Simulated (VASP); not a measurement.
# Ni (Fm-3m) in VASP: a series of runs, part 2 of 2

VASP 6.6.1.

## 3. Single point, r2SCAN, collinear spin, ferromagnetic start

This run uses another cell than the first one, of 10.52 Å³/atom.

POSCAR

```
Ni
1.0
    0.0000000000      1.7393349667      1.7393349667
    1.7393349667      0.0000000000      1.7393349667
    1.7393349667      1.7393349667      0.0000000000
Ni
1
Direct
    0.0000000000      0.0000000000      0.0000000000
```

INCAR.step1

```
SYSTEM = Ni
PREC = Accurate ; ENCUT = 660
ISMEAR = 0 ; SIGMA = 0.1
LREAL = .FALSE. ; LASPH = .TRUE.
NELM = 200 ; ISPIN = 2
MAGMOM = 0.84 ; LMAXMIX = 4
NBANDS = 15 ; GGA = PE
ALGO = Normal ; EDIFF = 1E-5
LWAVE = .TRUE. ; LCHARG = .FALSE.
GGA_COMPAT = .FALSE.
```

INCAR.step2

```
SYSTEM = Ni
PREC = Accurate ; ENCUT = 660
EDIFF = 1E-6 ; ISMEAR = 0
SIGMA = 0.1 ; LREAL = .FALSE.
LASPH = .TRUE. ; NELM = 200
ALGO = Normal ; ISIF = 2
LWAVE = .FALSE. ; LCHARG = .FALSE.
ISPIN = 2 ; MAGMOM = 0.84
LORBIT = 11 ; LMAXMIX = 4
METAGGA = R2SCAN ; LMIXTAU = .TRUE.
NBANDS = 15 ; ISTART = 1
GGA_COMPAT = .FALSE.
```

KPOINTS

```
regular mesh
0
G
  20 20 20
  0 0 0
```

Potentials or basis: VASP PAW PBE potentials, release 64 (Ni).

Started as:

```
$ cat potpaw_PBE.64/Ni/POTCAR > POTCAR
$ cp INCAR.step1 INCAR
$ mpirun -np 1 vasp_std > vasp.out
$ cp INCAR.step2 INCAR
$ mpirun -np 1 vasp_std > vasp.out
```

OUTCAR:

```text
SYSTEM = Ni
   PREC = Accurate
   ENCUT = 660
   EDIFF = 1E-6
   ISMEAR = 0
   LREAL = .FALSE.
   LASPH = .TRUE.
   NELM = 200
   ISIF = 2
   ISPIN = 2
   LORBIT = 11
   METAGGA = R2SCAN
   ISTART = 1

 ion  position               nearest neighbor table
   1  0.000  0.000  0.000-

  LATTYP: Found a face centered cubic cell.
 ALAT       =     3.4786699334

  Lattice vectors:

 A1 = (   0.0000000000,   1.7393349667,   1.7393349667)
 A2 = (   1.7393349667,   0.0000000000,   1.7393349667)
 A3 = (   1.7393349667,   1.7393349667,   0.0000000000)

Analysis of symmetry for initial positions (statically):
=====================================================================
 Subroutine PRICEL returns:
 Original cell was already a primitive cell.

 Routine SETGRP: Setting up the symmetry group for a
 face centered cubic supercell.

 Subroutine GETGRP returns: Found 48 space group operations
 (whereof 48 operations were pure point group operations)
 out of a pool of 48 trial point group operations.

The static configuration has the point symmetry O_h .

Analysis of symmetry for dynamics (positions and initial velocities):
[... 631 lines left out ...]
     13      42.0786      0.00000
     14      45.2257      0.00000
[... 403 lines left out ...]
      4       7.9083      1.00000
      5       9.5939      0.99776
      6       9.9075      0.05553
      7      19.7651      0.00000
      8      32.5832      0.00000
      9      35.3599      0.00000
     10      37.6405      0.00000
     11      39.2090      0.00000
     12      41.2554      0.00000
     13      45.9083      0.00000
     14      53.0915      0.00000
     15      53.8469      0.00000

 [... further k-points ...]

------------------------ aborting loop because EDIFF is reached ----------------------------------------

  FORCE on cell =-STRESS in cart. coord.  units (eV):
  Direction    XX          YY          ZZ          XY          YZ          ZX
  --------------------------------------------------------------------------------------
  -------------------------------------------------------------------------------------
  Total        0.0194395      0.0194395      0.0194395      0.0000000      0.0000000      0.0000000
  in kB        2.9594769      2.9594769      2.9594769      0.0000000      0.0000000      0.0000000
  external PRESSURE =       2.9594769 kB  Pullay stress =       0.0000000 kB

 VOLUME and BASIS-vectors are now :
 -----------------------------------------------------------------------------
  energy-cutoff  :      660.00
  volume of cell :       10.52
      direct lattice vectors                 reciprocal lattice vectors
     0.000000000  1.739334967  1.739334967    -0.287466192  0.287466192  0.287466192
     1.739334967  0.000000000  1.739334967     0.287466192 -0.287466192  0.287466192
     1.739334967  1.739334967  0.000000000     0.287466192  0.287466192 -0.287466192

 POSITION                                       TOTAL-FORCE (eV/Angst)
 -----------------------------------------------------------------------------------
      0.00000      0.00000      0.00000         0.000000      0.000000     -0.000000
 -----------------------------------------------------------------------------------
    total drift:                               -0.000000     -0.000000     -0.000000

  FREE ENERGIE OF THE ION-ELECTRON SYSTEM (eV)
  ---------------------------------------------------
  free  energy   TOTEN  =       -11.9469121696 eV

  energy  without entropy=      -11.9399377869  energy(sigma->0) =      -11.94342498

 total charge

# of ion       s       p       d       tot
------------------------------------------
    1        0.529   0.549   8.328   9.406

 magnetization (x)

# of ion       s       p       d       tot
------------------------------------------
    1       -0.010  -0.043   0.796   0.743
```

OUTCAR.step1:

```text
SYSTEM = Ni
   PREC = Accurate
   ENCUT = 660
   ISMEAR = 0
   LREAL = .FALSE.
   LASPH = .TRUE.
   NELM = 200
[... 1102 lines left out ...]
 -----------------------------------------------------------------------------------
      0.00000      0.00000      0.00000        -0.000000      0.000000     -0.000000
 -----------------------------------------------------------------------------------
    total drift:                               -0.000000      0.000000      0.000000

  FREE ENERGIE OF THE ION-ELECTRON SYSTEM (eV)
  ---------------------------------------------------
  free  energy   TOTEN  =        -5.4668077731 eV

  energy  without entropy=       -5.4583816819  energy(sigma->0) =       -5.46259473
```

OSZICAR.step1:

```text
N       E                     dE             d eps       ncg     rms          rms(c)
DAV:   1     0.378298277884E+02    0.37830E+02   -0.49871E+03 16308   0.104E+03
DAV:   2    -0.479782735083E+01   -0.42628E+02   -0.39478E+02 17243   0.183E+02
DAV:   3    -0.648395586971E+01   -0.16861E+01   -0.16700E+01 18818   0.346E+01
DAV:   4    -0.649415350096E+01   -0.10198E-01   -0.10196E-01 18807   0.259E+00
DAV:   5    -0.649426898009E+01   -0.11548E-03   -0.11548E-03 19265   0.244E-01    0.102E+01
DAV:   6    -0.577182180644E+01    0.72245E+00   -0.12776E+01 22301   0.399E+01    0.561E+00
DAV:   7    -0.548537404657E+01    0.28645E+00   -0.20838E+00 20117   0.146E+01    0.204E+00
DAV:   8    -0.546951978706E+01    0.15854E-01   -0.23676E-02 20055   0.108E+00    0.950E-01
DAV:   9    -0.546721997953E+01    0.22998E-02   -0.17897E-03 25484   0.265E-01    0.251E-01
DAV:  10    -0.546682623733E+01    0.39374E-03   -0.34688E-04 25258   0.996E-02    0.424E-02
DAV:  11    -0.546680676992E+01    0.19467E-04   -0.41554E-05 19413   0.425E-02    0.311E-02
DAV:  12    -0.546680777314E+01   -0.10032E-05   -0.25456E-06 12813   0.132E-02
   1 F= -.54668078E+01 E0= -.54625947E+01  d E =-.842609E-02  mag=     0.6232
```

Wall time 6.3 min (1 thread of Intel Xeon 8481C, shared host); peak memory 0.22 GiB.

Results:

| Quantity | Value |
| --- | --- |
| Free energy | -11.9469 eV |
| Pressure | 0.3 GPa |
| Net moment | 0.72 μB per cell |
| Site moments | Ni +0.74 μB |
| Valence electrons inside the program's atomic spheres | Ni 9.41 |

Levels at points of the mesh, in eV from the Fermi level:
Spin up:
| k point | band 1 | band 2 | band 3 | band 4 | band 5 | band 6 | band 7 | band 8 | band 9 | band 10 |
| --- | --- | --- | --- | --- | --- | --- | --- | --- | --- | --- |
| (0.00, 0.00, 0.00) | -9.65 | -3.03 | -3.03 | -3.03 | -1.69 | -1.69 | 24.83 | 29.25 | 29.25 | 29.25 |
| (0.50, 0.00, 0.00) | -5.47 | -2.95 | -2.95 | -1.06 | -1.06 | -0.47 | 5.88 | 23.26 | 26.24 | 26.24 |
| (0.50, 0.50, 0.00) | -5.27 | -4.89 | -0.97 | -0.97 | -0.94 | 2.51 | 9.65 | 15.74 | 15.74 | 20.50 |
Spin down:
```tsv
k point	band 1	band 2	band 3	band 4	band 5	band 6	band 7	band 8	band 9
(0.00, 0.00, 0.00)	-9.90	-1.70	-1.70	-1.70	-0.93	-0.93	24.58	29.36	29.36
(0.50, 0.00, 0.00)	-4.80	-2.04	-2.04	-0.69	0.18	0.18	6.58	23.15	26.52
(0.50, 0.50, 0.00)	-4.86	-3.86	-0.15	0.56	0.56	2.25	9.99	15.79	15.79
```

Caveat: the PAW data sets were made with another functional, which shifts forces and pressure a little.
